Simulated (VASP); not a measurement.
A run of VASP 6.6.1 is set up as follows.

Contents of INCAR:

```
SYSTEM = Ta
  PREC = Accurate
  ENCUT = 500
  EDIFF = 1E-6
  ISMEAR = 0
  SIGMA = 0.15
  LREAL = .False.
  LASPH = .True.
  NELM = 120
  ALGO = Normal
  ISIF = 2
  LWAVE = .False.
  LCHARG = .False.
  GGA = PE
  NBANDS = 30
  ISYM = 0
  GGA_COMPAT = .False.
  KPAR = 4
```

File KPOINTS:

```
Automatic mesh
0
Gamma
  22 22 7
  0 0 0
```

POSCAR

```
Ta
1.0
   -1.6593948201      1.6593948201     -1.6593948201
   -1.6593948201     -1.6593948201      1.6593948201
   -0.8296974100      7.4672766904      5.8078818702
Ta
4
Direct
   -0.4375000000      0.0000000000      0.8750000000
    0.4375000000      0.5000000000      0.1250000000
   -0.1875000000      0.0000000000      0.3750000000
    0.1875000000      0.5000000000      0.6250000000
```

Potentials or basis: VASP PAW PBE potentials, release 64 (Ta_pv).

Run with:

```console
$ cat potpaw_PBE.64/Ta_pv/POTCAR > POTCAR
$ mpirun -np 4 vasp_std > vasp.out
```

Question: Estimate the pressure.

Answer: 2.5 GPa.

Question: Estimate the band gap on the k mesh.

Answer: Zero (bands 22 and 23 overlap by 1.13 eV).

Question: What does it give for the largest force?

Answer: 0.876 eV/Å.

Forces in eV/Å, atoms in the order of the input:
```
Ta   0.000 -0.619 -0.619
Ta   0.000  0.620  0.620
Ta   0.000  0.145  0.145
Ta   0.000 -0.146 -0.146
```

Caveat: the cell differs from its parent crystal (the part above a cut slid along it); the stress differs along the axes, from -2 to 5 GPa; spin-orbit coupling is left out, which moves the levels of the heavy elements.

The PBE single point behind this (4 atoms in its input) took 20 min (wall time) on 4 MPI ranks of virtual AMD Turin. The host was shared with other jobs.
